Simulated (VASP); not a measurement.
# SiO (P-6m2) in VASP: notebook

Runs on SiO. Level: PBEsol. Tasks: single point.

All numbers are computed with VASP 6.6.1; they aren't measurements. Logs are shortened: lines on timing, memory, paths and dates and some standing lists are left out, and cuts for length are marked.

### Step 1. The cell of the first run

The structure is hexagonal, space group P-6m2 (No. 187). Conventional cell: a = 2.505 Å, b = 2.505 Å, c = 2.676 Å, α = 90.00°, β = 90.00°, γ = 120.00°. Si (site symmetry -6m2) has 6 O at 1.97 Å and 8 Si at 2.51 to 2.68 Å within 2.7 Å. O (site symmetry -6m2) has 6 Si at 1.97 Å and 8 O at 2.51 to 2.68 Å within 2.7 Å.

### Step 2. Single point, PBEsol

The input, INCAR:

```
SYSTEM = SiO
ALGO = Normal
EDIFF = 1E-6
ENCUT = 600
GGA = PS
GGA_COMPAT = .FALSE.
ISIF = 2
ISMEAR = 0
LASPH = .TRUE.
LCHARG = .FALSE.
LREAL = .FALSE.
LWAVE = .FALSE.
NBANDS = 12
NELM = 120
PREC = Accurate
SIGMA = 0.1
```

The input, KPOINTS:

```
k-points
0
G
  9 9 6
  0 0 0
```

The input, POSCAR:

```
SiO
1.0
    2.5052679533      0.0000000000      0.0000000000
   -1.2526339766      2.1696256908      0.0000000000
    0.0000000000      0.0000000000      2.6761166372
Si O
1 1
Direct
    0.6666666667      0.3333333333      0.0000000000
    0.0000000000      0.0000000000      0.5000000000
```

Potentials or basis: VASP PAW PBE potentials, release 64 (Si, O).

Launch:

```console
cat potpaw_PBE.64/Si/POTCAR potpaw_PBE.64/O/POTCAR > POTCAR
mpirun -np 1 vasp_std > vasp.out
```

OUTCAR:

```text
SYSTEM = SiO
   EDIFF = 1E-6
   ENCUT = 600
   GGA = PS
   ISIF = 2
   ISMEAR = 0
   LASPH = .TRUE.
   LREAL = .FALSE.
   NELM = 120
   PREC = Accurate

 ion  position               nearest neighbor table
   1  0.667  0.333  0.000-   2 1.97   2 1.97   2 1.97   2 1.97   2 1.97   2 1.97
   2  0.000  0.000  0.500-   1 1.97   1 1.97   1 1.97   1 1.97   1 1.97   1 1.97

  LATTYP: Found a hexagonal cell.
 ALAT       =     2.5052679533
 C/A-ratio  =     1.0681957727

  Lattice vectors:

 A1 = (   2.5052679533,   0.0000000000,   0.0000000000)
 A2 = (  -1.2526339766,   2.1696256908,   0.0000000000)
 A3 = (   0.0000000000,   0.0000000000,   2.6761166372)

Analysis of symmetry for initial positions (statically):
=====================================================================
 Subroutine PRICEL returns:
 Original cell was already a primitive cell.

 Routine SETGRP: Setting up the symmetry group for a
 hexagonal supercell.

 Subroutine GETGRP returns: Found 12 space group operations
 (whereof 12 operations were pure point group operations)
 out of a pool of 24 trial point group operations.

The static configuration has the point symmetry D_3h.

Analysis of symmetry for dynamics (positions and initial velocities):
=====================================================================
 Subroutine PRICEL returns:
 Original cell was already a primitive cell.

 Routine SETGRP: Setting up the symmetry group for a
 hexagonal supercell.

 Subroutine GETGRP returns: Found 12 space group operations
 (whereof 12 operations were pure point group operations)
 out of a pool of 24 trial point group operations.

The dynamic configuration has the point symmetry D_3h.

 Subroutine INISYM returns: Found 12 space group operations
 (whereof 12 operations are pure point group operations),
 and found     1 'primitive' translations

----------------------------------------------------------------------------------------

                                     Primitive cell

  volume of cell :      14.5460

  direct lattice vectors                    reciprocal lattice vectors
     2.505267953  0.000000000  0.000000000     0.399158900  0.230454498  0.000000000
    -1.252633977  2.169625691  0.000000000     0.000000000  0.460908997  0.000000000
     0.000000000  0.000000000  2.676116637     0.000000000  0.000000000  0.373675791

  length of vectors
     2.505267953  2.505267953  2.676116637     0.460908997  0.460908997  0.373675791

  position of ions in fractional coordinates (direct lattice)
     0.666666667  0.333333333  0.000000000
     0.000000000  0.000000000  0.500000000

  ion indices of the primitive-cell ions
   primitive index   ion index
                 1           1
                 2           2

----------------------------------------------------------------------------------------

 KPOINTS: k-points

Automatic generation of k-mesh.
 Grid dimensions read from file:
 generate k-points for:    9    9    6

 Generating k-lattice:

  Cartesian coordinates                     Fractional coordinates (reciprocal lattice)
     0.044350989  0.025606055  0.000000000     0.111111111  0.000000000  0.000000000
     0.000000000  0.051212111  0.000000000     0.000000000  0.111111111  0.000000000
     0.000000000  0.000000000  0.062279298     0.000000000  0.000000000  0.166666667

  Length of vectors
     0.051212111  0.051212111  0.062279298

  Shift w.r.t. Gamma in fractional coordinates (k-lattice)
     0.000000000  0.000000000  0.000000000

 Subroutine IBZKPT returns following result:
 ===========================================

 Found     48 irreducible k-points:

 Following reciprocal coordinates:
            Coordinates               Weight
  0.000000  0.000000  0.000000      1.000000
  0.111111  0.000000  0.000000      6.000000
  0.222222 -0.000000  0.000000      6.000000
  0.333333  0.000000  0.000000      6.000000
  0.444444 -0.000000  0.000000      6.000000
  0.111111  0.111111  0.000000      6.000000
[... 16 lines left out ...]
  0.333333  0.222222  0.166667     24.000000
  0.333333  0.333333  0.166667      4.000000
 [... further k-points ...]
   k-points           NKPTS =     48   k-points in BZ     NKDIM =     48   number of bands    NBANDS=     12
   number of dos      NEDOS =    301   number of ions     NIONS =      2
   total plane-waves  NPLWV =   9600
   dimension x,y,z NGX =    20 NGY =   20 NGZ =   24
   dimension x,y,z NGXF=    40 NGYF=   40 NGZF=   48
   ions per type =               1   1
   NGX,Y,Z   is equivalent  to a cutoff of  13.27, 13.27, 14.91 a.u.
   NGXF,Y,Z  is equivalent  to a cutoff of  26.54, 26.54, 29.82 a.u.
 SYSTEM =  SiO
   PREC   = accura    normal or accurate (medium, high low for compatibility)
   ISTART =      0    job   : 0-new  1-cont  2-samecut
   ICHARG =      2    charge: 1-file 2-atom 10-const
   ISPIN  =      1    spin polarized calculation?
   LNONCOLLINEAR =      F non collinear calculations
   LSORBIT =      F    spin-orbit coupling
   LASPH  =      T    aspherical Exc in radial PAW
   ENCUT  =  600.0 eV  44.10 Ry    6.64 a.u.   5.00  5.00  5.34*2*pi/ulx,y,z
   NELM   =    120;   NELMIN=  2; NELMDL= -5     # of ELM steps
   EDIFF  = 0.1E-05   stopping-criterion for ELM
   LREAL  =      F    real-space projection
   EDIFFG = 0.1E-04   stopping-criterion for IOM
   NSW    =      0    number of steps for IOM
   IBRION =     -1    ionic relax: 0-MD 1-quasi-New 2-CG
   NFREE  =      0    steps in history (QN), initial steepest desc. (CG)
   ISIF   =      2    stress and relaxation
   ISYM   =      2    0-nonsym 1-usesym 2-fastsym
   POTIM  = 0.5000    time-step for ionic-motion
   TEBEG  =    0.0;   TEEND  =   0.0 temperature during run
   PSTRESS=    0.0 pullay stress
   NELECT =      10.0000    total number of electrons
   NUPDOWN=      -1.0000    fix difference up-down
   EMIN   =  10.00;   EMAX   =-10.00  energy-range for DOS
   EFERMI =   0.00;   METHOD = LEGACY
   ISMEAR =     0;   SIGMA  =   0.10  broadening in eV -4-tet -1-fermi 0-gaus
   EFERMI_NEDOS =   21; number of points for ismear=-14 and -15
   IALGO  =     38    algorithm
   IMIX   =      4    mixing-type and parameters
     AMIX     =   0.40;   BMIX     =  1.00
     AMIX_MAG =   1.60;   BMIX_MAG =  1.00
  volume/ion in A,a.u.               =       7.27        49.08
  Fermi-wavevector in a.u.,A,eV,Ry     =   1.444863  2.730396 28.403938  2.087631
  Thomas-Fermi vector in A             =   2.563110
   LORBIT       =      0    0 simple, 1 ext, 2 COOP (PROOUT), +10 PAW based schemes
   GGA     = PS    functional components
   LHFCALC =     F    Hartree Fock is set to
   AEXX    =    0.0000 exact exchange contribution
   IVDW    =     0    specifies the selected vdW correction
   LEPSILON=     F    determine dielectric tensor
   LRPA    =     F    only Hartree local field effects (RPA)
 non-spin polarized calculation
 Gauss-broadening in eV      SIGMA  =   0.10
  energy-cutoff  :      600.00
  volume of cell :       14.55
 maximum number of plane-waves:       498
 NGX is ok and might be reduce to    20
   NGX =  9   NGY =  9   NGZ = 11

 number of electron      10.0000003 magnetization

 Free energy of the ion-electron system (eV)
  ---------------------------------------------------
  ext. energy  EPLUGINS =         0.00000000
  ---------------------------------------------------
  free energy    TOTEN  =       -10.83831217 eV

  energy without entropy =      -10.83557799  energy(sigma->0) =      -10.83694508

 E-fermi :  15.6927     XC(G=0): -13.5562

 val. band max:       15.6302693846   @ k =   0.1111   0.0000   0.3333
 cond. band min:      15.6981489243   @ k =   0.1111   0.1111   0.5000
 fundamental gap:      0.0678795397
 Fermi energy:        15.6927360144

 k-point     1 :       0.0000    0.0000    0.0000
  band No.  band energies     occupation
      1     -10.8480      2.00000
      2       6.2774      2.00000
      3       9.3337      2.00000
      4       9.6853      2.00000
      5       9.6853      2.00000
      6      20.6209      0.00000
      7      25.3288      0.00000
      8      25.3288      0.00000
      9      26.8127      0.00000
     10      31.7492      0.00000
     11      31.7492      0.00000
     12      31.9957      0.00000

 k-point     2 :       0.1111    0.0000    0.0000
  band No.  band energies     occupation
      1     -10.5917      2.00000
      2       6.4527      2.00000
      3       7.7411      2.00000
      4       9.4573      2.00000
      5      10.6039      2.00000
      6      20.9426      0.00000
      7      23.9888      0.00000
      8      25.5659      0.00000
      9      26.2909      0.00000
     10      30.6173      0.00000
     11      32.2556      0.00000
     12      35.1195      0.00000

 k-point     3 :       0.2222   -0.0000    0.0000
  band No.  band energies     occupation
      1      -9.8660      2.00000
      2       5.3241      2.00000
      3       6.9308      2.00000
      4       8.9279      2.00000
      5      11.6010      2.00000
      6      20.1182      0.00000
      7      23.1729      0.00000
      8      24.9377      0.00000
      9      25.9284      0.00000
     10      30.1294      0.00000
     11      34.0308      0.00000
     12      34.3649      0.00000
[... 286 lines left out ...]
 k-point    23 :       0.3333    0.2222    0.1667
  band No.  band energies     occupation
      1      -7.3730      2.00000
      2       2.3412      2.00000
      3       5.2750      2.00000
      4       6.6052      2.00000
      5      15.2143      2.00000
      6      17.8798      0.00000
      7      19.9264      0.00000
      8      23.3037      0.00000
      9      26.4277      0.00000
     10      30.6173      0.00000
     11      33.7049      0.00000
     12      36.6348      0.00000

 k-point    24 :       0.3333    0.3333    0.1667
  band No.  band energies     occupation
      1      -7.1304      2.00000
      2       2.8994      2.00000
      3       3.8859      2.00000
      4       6.7994      2.00000
      5      15.7057      0.85473
      6      17.8145      0.00000
      7      19.1906      0.00000
      8      23.3696      0.00000
      9      26.5958      0.00000
     10      31.5286      0.00000
     11      34.5085      0.00000
     12      35.1405      0.00000

 [... further k-points ...]

------------------------ aborting loop because EDIFF is reached ----------------------------------------

  FORCE on cell =-STRESS in cart. coord.  units (eV):
  Direction    XX          YY          ZZ          XY          YZ          ZX
  --------------------------------------------------------------------------------------
  -------------------------------------------------------------------------------------
  Total        4.3558629      4.3558629     14.3356342      0.0000000      0.0000000      0.0000000
  in kB      479.7784655    479.7784654   1579.0048266      0.0000000      0.0000000      0.0000000
  external PRESSURE =     846.1872525 kB  Pullay stress =       0.0000000 kB

 VOLUME and BASIS-vectors are now :
 -----------------------------------------------------------------------------
  energy-cutoff  :      600.00
  volume of cell :       14.55
      direct lattice vectors                 reciprocal lattice vectors
     2.505267953  0.000000000  0.000000000     0.399158900  0.230454498  0.000000000
    -1.252633977  2.169625691  0.000000000     0.000000000  0.460908997  0.000000000
     0.000000000  0.000000000  2.676116637     0.000000000  0.000000000  0.373675791

 POSITION                                       TOTAL-FORCE (eV/Angst)
 -----------------------------------------------------------------------------------
      1.25263      0.72321      0.00000         0.000000      0.000000      0.000000
      0.00000      0.00000      1.33806        -0.000000      0.000000      0.000000
 -----------------------------------------------------------------------------------
    total drift:                               -0.000000      0.000000     -0.000000

  FREE ENERGIE OF THE ION-ELECTRON SYSTEM (eV)
  ---------------------------------------------------
  free  energy   TOTEN  =       -10.8383121719 eV

  energy  without entropy=      -10.8355779858  energy(sigma->0) =      -10.83694508
```

Wall time 6.1 s (1 thread of Intel Xeon 8259CL, shared host); peak memory 0.13 GiB.

Results:

| Item | Value |
| --- | --- |
| Free energy | -10.8383 eV |
| Pressure | 84.6 GPa |
| Band gap on the k mesh | zero (bands 5 and 6 overlap by 4.13 eV) |

Stress tensor (GPa, compression positive):
```
 47.98   0.00   0.00
  0.00  47.98   0.00
  0.00   0.00 157.90
```

Caveat: the k points lie up to 0.39 Å⁻¹ apart, too coarse for converged energies and pressures of a metal; the PAW data sets were made with another functional, which shifts forces and pressure a little.

### Step 3. Single point, PBEsol

This run uses another cell than the first one, of 9.53 Å³/atom.

The input, INCAR:

```
SYSTEM = SiO
PREC = Accurate ; ENCUT = 600
EDIFF = 1E-6 ; ISMEAR = 0
SIGMA = 0.1 ; LREAL = .FALSE.
LASPH = .TRUE. ; NELM = 120
ALGO = Normal ; ISIF = 2
LWAVE = .FALSE. ; LCHARG = .FALSE.
GGA = PS ; NBANDS = 12
GGA_COMPAT = .FALSE.
```

The input, KPOINTS:

```
Automatic mesh
0
G
  9 9 8
  0 0 0
```

The input, POSCAR:

```
SiO
1.0
    2.6687913637      0.0000000000      0.0000000000
   -1.3343956818      2.3112411184      0.0000000000
    0.0000000000      0.0000000000      3.0896833081
Si O
1 1
Direct
    0.6666666667      0.3333333333      0.0000000000
    0.0000000000      0.0000000000      0.5000000000
```

Potentials or basis: VASP PAW PBE potentials, release 64 (Si, O).

Launch:

```console
cat potpaw_PBE.64/Si/POTCAR potpaw_PBE.64/O/POTCAR > POTCAR
mpirun -np 1 vasp_std > vasp.out
```

Wall time 9.5 s (1 thread of Intel Xeon 8259CL, shared host); peak memory 0.15 GiB.

Results (log left out):

* Free energy: -12.0830 eV
* Pressure: 0.1 GPa
* Band gap on the k mesh: zero (bands 5 and 6 overlap by 3.77 eV)

Stress tensor (GPa, compression positive):
```
0.10 0.00 0.00
0.00 0.10 0.00
0.00 0.00 0.23
```

Levels at points of the mesh, in eV from the Fermi level:
```
           k point  band 1  band 2  band 3  band 4  band 5  band 6  band 7  band 8  band 9  band 10
(0.00, 0.00, 0.00)  -21.72   -7.27   -6.95   -2.90   -2.90    7.09    8.68   10.00   10.00    14.46
(0.00, 0.00, 0.50)  -20.69  -13.45   -2.59   -2.59    1.18    2.67   10.86   10.86   12.62    12.62
```

Caveat: the PAW data sets were made with another functional, which shifts forces and pressure a little.

The gap in the log of VASP goes by the Fermi energy; the results here count the filled bands.